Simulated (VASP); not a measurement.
# La3Be4 (P-43m) in VASP: single point with PBE

Aim: the single point of La3Be4 with PBE.

Program: VASP 6.6.1. These are calculated values, not measurements. Logs are shortened: lines on timing, memory, paths and dates and some standing lists are left out, and cuts for length are marked.

**1. The cell of the first run**

The structure is cubic, space group P-43m (No. 215). Conventional cell: a = 5.500 Å, b = 5.500 Å, c = 5.500 Å, α = 90.00°, β = 90.00°, γ = 90.00°. Within 3.9 Å of La (site symmetry -42m) lie 4 Be at 2.95 Å and 8 La at 3.89 Å. Within 2.7 Å of Be (site symmetry 3m) lie 3 Be at 2.07 Å.

The cell was generated, and may not be a known phase.

**2. Single point, PBE**

File INCAR:

```
PREC     = Accurate       # precision mode
ENCUT    = 520            # plane-wave cutoff, eV
EDIFF    = 1E-6           # SCF threshold, eV
ISMEAR   = 0              # smearing method
SIGMA    = 0.1            # smearing width, eV
LREAL    = False          # projectors in reciprocal space
LASPH    = True           # aspherical terms in the spheres
NELM     = 100            # most SCF steps
ALGO     = Normal         # electronic algorithm
ISIF     = 2              # what is computed and relaxed
LWAVE    = False          # write WAVECAR
LCHARG   = False          # write CHGCAR
GGA      = PE             # functional
NBANDS   = 30             # bands
```

File KPOINTS:

```
regular mesh
0
Gamma
  8 8 8
```

File POSCAR:

```
La3Be4
1.0
    5.4998802693      0.0000000000      0.0000000000
    0.0000000000      5.4998802693      0.0000000000
    0.0000000000      0.0000000000      5.4998802693
La Be
3 4
Direct
    0.0000000000      0.0000000000      0.5000000000
    0.5000000000      0.0000000000      0.0000000000
    0.0000000000      0.5000000000      0.0000000000
    0.6331660979      0.6331660979      0.6331660979
    0.3668339021      0.3668339021      0.6331660979
    0.3668339021      0.6331660979      0.3668339021
    0.6331660979      0.3668339021      0.3668339021
```

Potentials or basis: VASP PAW PBE potentials, release 64 (La, Be).

Started as:

```bash
$ cat potpaw_PBE.64/La/POTCAR potpaw_PBE.64/Be/POTCAR > POTCAR
$ mpirun -np 1 vasp_std > vasp.out
```

OUTCAR:

```text
PREC = Accurate
   ENCUT = 520
   EDIFF = 1E-6
   ISMEAR = 0
   LREAL = False
   LASPH = True
   NELM = 100
   ISIF = 2
   GGA = PE

 ion  position               nearest neighbor table
   1  0.000  0.000  0.500-   4 2.95   5 2.95   6 2.95   7 2.95
   2  0.500  0.000  0.000-   4 2.95   5 2.95   6 2.95   7 2.95
   3  0.000  0.500  0.000-   4 2.95   5 2.95   6 2.95   7 2.95
   4  0.633  0.633  0.633-   5 2.07   6 2.07   7 2.07   1 2.95   2 2.95   3 2.95
   5  0.367  0.367  0.633-   4 2.07   6 2.07   7 2.07   1 2.95   2 2.95   3 2.95
   6  0.367  0.633  0.367-   4 2.07   5 2.07   7 2.07   1 2.95   2 2.95   3 2.95
   7  0.633  0.367  0.367-   4 2.07   5 2.07   6 2.07   1 2.95   2 2.95   3 2.95

  LATTYP: Found a simple cubic cell.
 ALAT       =     5.4998802693

  Lattice vectors:

 A1 = (   5.4998802693,   0.0000000000,   0.0000000000)
 A2 = (   0.0000000000,   5.4998802693,   0.0000000000)
 A3 = (   0.0000000000,   0.0000000000,   5.4998802693)

Analysis of symmetry for initial positions (statically):
=====================================================================
 Subroutine PRICEL returns:
 Original cell was already a primitive cell.

 Routine SETGRP: Setting up the symmetry group for a
 simple cubic supercell.

 Subroutine GETGRP returns: Found 24 space group operations
 (whereof 24 operations were pure point group operations)
 out of a pool of 48 trial point group operations.

The static configuration has the point symmetry T_d .

Analysis of symmetry for dynamics (positions and initial velocities):
=====================================================================
 Subroutine PRICEL returns:
 Original cell was already a primitive cell.

 Routine SETGRP: Setting up the symmetry group for a
 simple cubic supercell.

 Subroutine GETGRP returns: Found 24 space group operations
 (whereof 24 operations were pure point group operations)
 out of a pool of 48 trial point group operations.

The dynamic configuration has the point symmetry T_d .

 Subroutine INISYM returns: Found 24 space group operations
 (whereof 24 operations are pure point group operations),
 and found     1 'primitive' translations

----------------------------------------------------------------------------------------

                                     Primitive cell

  volume of cell :     166.3641

  direct lattice vectors                    reciprocal lattice vectors
     5.499880269  0.000000000  0.000000000     0.181822140  0.000000000  0.000000000
     0.000000000  5.499880269  0.000000000     0.000000000  0.181822140  0.000000000
     0.000000000  0.000000000  5.499880269     0.000000000  0.000000000  0.181822140

  length of vectors
     5.499880269  5.499880269  5.499880269     0.181822140  0.181822140  0.181822140

  position of ions in fractional coordinates (direct lattice)
     0.000000000  0.000000000  0.500000000
     0.500000000  0.000000000  0.000000000
     0.000000000  0.500000000  0.000000000
     0.633166098  0.633166098  0.633166098
     0.366833902  0.366833902  0.633166098
     0.366833902  0.633166098  0.366833902
     0.633166098  0.366833902  0.366833902

  ion indices of the primitive-cell ions
   primitive index   ion index
                 1           1
                 2           2
                 3           3
                 4           4
                 5           5
                 6           6
                 7           7

----------------------------------------------------------------------------------------

 KPOINTS: regular mesh

Automatic generation of k-mesh.
 Grid dimensions read from file:
 generate k-points for:    8    8    8

 Generating k-lattice:

  Cartesian coordinates                     Fractional coordinates (reciprocal lattice)
     0.022727767  0.000000000  0.000000000     0.125000000  0.000000000  0.000000000
     0.000000000  0.022727767  0.000000000     0.000000000  0.125000000  0.000000000
     0.000000000  0.000000000  0.022727767     0.000000000  0.000000000  0.125000000

  Length of vectors
     0.022727767  0.022727767  0.022727767

  Shift w.r.t. Gamma in fractional coordinates (k-lattice)
     0.000000000  0.000000000  0.000000000

 Subroutine IBZKPT returns following result:
 ===========================================

 Found     35 irreducible k-points:

 Following reciprocal coordinates:
            Coordinates               Weight
  0.000000  0.000000  0.000000      1.000000
  0.125000  0.000000  0.000000      6.000000
  0.250000  0.000000  0.000000      6.000000
  0.375000  0.000000  0.000000      6.000000
  0.500000  0.000000  0.000000      3.000000
  0.125000  0.125000  0.000000     12.000000
[... 16 lines left out ...]
  0.375000  0.375000  0.125000     24.000000
  0.500000  0.375000  0.125000     24.000000
 [... further k-points ...]
   k-points           NKPTS =     35   k-points in BZ     NKDIM =     35   number of bands    NBANDS=     30
   number of dos      NEDOS =    301   number of ions     NIONS =      7
   total plane-waves  NPLWV =  74088
   dimension x,y,z NGX =    42 NGY =   42 NGZ =   42
   dimension x,y,z NGXF=    84 NGYF=   84 NGZF=   84
   ions per type =               3   4
   NGX,Y,Z   is equivalent  to a cutoff of  12.70, 12.70, 12.70 a.u.
   NGXF,Y,Z  is equivalent  to a cutoff of  25.39, 25.39, 25.39 a.u.
 SYSTEM =  unknown system
   PREC   = accura    normal or accurate (medium, high low for compatibility)
   ISTART =      0    job   : 0-new  1-cont  2-samecut
   ICHARG =      2    charge: 1-file 2-atom 10-const
   ISPIN  =      1    spin polarized calculation?
   LNONCOLLINEAR =      F non collinear calculations
   LSORBIT =      F    spin-orbit coupling
   LASPH  =      T    aspherical Exc in radial PAW
   ENCUT  =  520.0 eV  38.22 Ry    6.18 a.u.  10.23 10.23 10.23*2*pi/ulx,y,z
   NELM   =    100;   NELMIN=  2; NELMDL= -5     # of ELM steps
   EDIFF  = 0.1E-05   stopping-criterion for ELM
   LREAL  =      F    real-space projection
   EDIFFG = 0.1E-04   stopping-criterion for IOM
   NSW    =      0    number of steps for IOM
   IBRION =     -1    ionic relax: 0-MD 1-quasi-New 2-CG
   NFREE  =      0    steps in history (QN), initial steepest desc. (CG)
   ISIF   =      2    stress and relaxation
   ISYM   =      2    0-nonsym 1-usesym 2-fastsym
   POTIM  = 0.5000    time-step for ionic-motion
   TEBEG  =    0.0;   TEEND  =   0.0 temperature during run
   PSTRESS=    0.0 pullay stress
   NELECT =      41.0000    total number of electrons
   NUPDOWN=      -1.0000    fix difference up-down
   EMIN   =  10.00;   EMAX   =-10.00  energy-range for DOS
   EFERMI =   0.00;   METHOD = LEGACY
   ISMEAR =     0;   SIGMA  =   0.10  broadening in eV -4-tet -1-fermi 0-gaus
   EFERMI_NEDOS =   21; number of points for ismear=-14 and -15
   IALGO  =     38    algorithm
   IMIX   =      4    mixing-type and parameters
     AMIX     =   0.40;   BMIX     =  1.00
     AMIX_MAG =   1.60;   BMIX_MAG =  1.00
  volume/ion in A,a.u.               =      23.77       160.38
  Fermi-wavevector in a.u.,A,eV,Ry     =   1.026399  1.939613 14.333668  1.053495
  Thomas-Fermi vector in A             =   2.160290
   LORBIT       =      0    0 simple, 1 ext, 2 COOP (PROOUT), +10 PAW based schemes
   GGA     = PE    functional components
   LHFCALC =     F    Hartree Fock is set to
   AEXX    =    0.0000 exact exchange contribution
   IVDW    =     0    specifies the selected vdW correction
   LEPSILON=     F    determine dielectric tensor
   LRPA    =     F    only Hartree local field effects (RPA)
 non-spin polarized calculation
 Gauss-broadening in eV      SIGMA  =   0.10
  energy-cutoff  :      520.00
  volume of cell :      166.36
 maximum number of plane-waves:      4524
 NGX is ok and might be reduce to    42

 number of electron      41.0000003 magnetization

 Free energy of the ion-electron system (eV)
  ---------------------------------------------------
  ext. energy  EPLUGINS =         0.00000000
  ---------------------------------------------------
  free energy    TOTEN  =       -26.95185336 eV

  energy without entropy =      -26.93099872  energy(sigma->0) =      -26.94142604

 E-fermi :   5.9909     XC(G=0):  -9.2294

 val. band max:        5.8951571622   @ k =   0.5000   0.0000   0.0000
 cond. band min:       5.9934163565   @ k =   0.2500   0.2500   0.1250
 fundamental gap:      0.0982591943
 Fermi energy:         5.9909130114

 k-point     1 :       0.0000    0.0000    0.0000
  band No.  band energies     occupation
      1     -26.7934      2.00000
      2     -26.6676      2.00000
      3     -26.6676      2.00000
      4     -10.8228      2.00000
      5     -10.8228      2.00000
      6     -10.8228      2.00000
[... 22 lines left out ...]
     29       7.8417      0.00000
     30       7.8607      0.00000

 k-point     2 :       0.1250    0.0000    0.0000
  band No.  band energies     occupation
      1     -26.7892      2.00000
      2     -26.6719      2.00000
      3     -26.6676      2.00000
      4     -10.8083      2.00000
      5     -10.8083      2.00000
      6     -10.8016      2.00000
[... 22 lines left out ...]
     29       7.8422      0.00000
     30       7.8805      0.00000

 k-point     3 :       0.2500    0.0000    0.0000
  band No.  band energies     occupation
      1     -26.7775      2.00000
      2     -26.6837      2.00000
      3     -26.6675      2.00000
      4     -10.7689      2.00000
      5     -10.7689      2.00000
      6     -10.7401      2.00000
[... 682 lines left out ...]
     29       7.7513      0.00000
     30       7.8035      0.00000

 k-point    24 :       0.5000    0.3750    0.1250
  band No.  band energies     occupation
      1     -26.7242      2.00000
      2     -26.7093      2.00000
      3     -26.6943      2.00000
      4     -10.8166      2.00000
      5     -10.7640      2.00000
      6     -10.5929      2.00000
[... 22 lines left out ...]
     29       7.7427      0.00000
     30       7.7829      0.00000

 [... further k-points ...]

------------------------ aborting loop because EDIFF is reached ----------------------------------------

  FORCE on cell =-STRESS in cart. coord.  units (eV):
  Direction    XX          YY          ZZ          XY          YZ          ZX
  --------------------------------------------------------------------------------------
  -------------------------------------------------------------------------------------
  Total       -0.0096325     -0.0096325     -0.0096325      0.0000000     -0.0000000      0.0000000
  in kB       -0.0927659     -0.0927659     -0.0927659      0.0000000     -0.0000000      0.0000000
  external PRESSURE =      -0.0927659 kB  Pullay stress =       0.0000000 kB

 VOLUME and BASIS-vectors are now :
 -----------------------------------------------------------------------------
  energy-cutoff  :      520.00
  volume of cell :      166.36
      direct lattice vectors                 reciprocal lattice vectors
     5.499880269  0.000000000  0.000000000     0.181822140  0.000000000  0.000000000
     0.000000000  5.499880269  0.000000000     0.000000000  0.181822140  0.000000000
     0.000000000  0.000000000  5.499880269     0.000000000  0.000000000  0.181822140

 POSITION                                       TOTAL-FORCE (eV/Angst)
 -----------------------------------------------------------------------------------
      0.00000      0.00000      2.74994         0.000000      0.000000      0.000000
      2.74994      0.00000      0.00000         0.000000      0.000000      0.000000
      0.00000      2.74994      0.00000         0.000000      0.000000      0.000000
      3.48234      3.48234      3.48234         0.008117      0.008117      0.008117
      2.01754      2.01754      3.48234        -0.008117     -0.008117      0.008117
      2.01754      3.48234      2.01754        -0.008117      0.008117     -0.008117
      3.48234      2.01754      2.01754         0.008117     -0.008117     -0.008117
 -----------------------------------------------------------------------------------
    total drift:                                0.000000      0.000000      0.000000

  FREE ENERGIE OF THE ION-ELECTRON SYSTEM (eV)
  ---------------------------------------------------
  free  energy   TOTEN  =       -26.9518533641 eV

  energy  without entropy=      -26.9309987222  energy(sigma->0) =      -26.94142604
```

Wall time 4.1 min (1 thread of Intel Xeon Platinum 8488C (Sapphire Rapids), shared host); peak memory 0.35 GiB.

What came out:

| Item | Value |
| --- | --- |
| Free energy | -26.9519 eV |
| Pressure | 0.0 GPa |
| Largest force | 0.014 eV/Å |
| Band gap on the k mesh | zero (an odd number of electrons rules out a gap without spin polarisation) |

Forces on the atoms (eV/Å):
```
La   0.000  0.000  0.000
La   0.000  0.000  0.000
La   0.000  0.000  0.000
Be   0.008  0.008  0.008
Be  -0.008 -0.008  0.008
Be  -0.008  0.008 -0.008
Be   0.008 -0.008 -0.008
```

Levels at points of the mesh, in eV from the Fermi level:
| k point | band 16 | band 17 | band 18 | band 19 | band 20 | band 21 | band 22 | band 23 | band 24 | band 25 |
| --- | --- | --- | --- | --- | --- | --- | --- | --- | --- | --- |
| (0.00, 0.00, 0.00) | -1.75 | -1.31 | -1.31 | -1.31 | -1.14 | -1.14 | -1.14 | -1.06 | 1.59 | 1.60 |
| (0.50, 0.00, 0.00) | -2.07 | -1.26 | -1.04 | -0.60 | -0.28 | -0.10 | 0.33 | 0.33 | 1.15 | 1.17 |
| (0.50, 0.50, 0.00) | -2.53 | -0.73 | -0.59 | -0.33 | -0.33 | 0.34 | 0.41 | 0.64 | 0.64 | 1.19 |
| (0.50, 0.50, 0.50) | -1.86 | -1.71 | -1.71 | -1.71 | -1.08 | 1.17 | 1.17 | 1.25 | 1.25 | 1.25 |

Caveat: spin-orbit coupling is left out, which moves the levels of the heavy elements.

The gap in the log of VASP goes by the Fermi energy; the results here count the filled bands.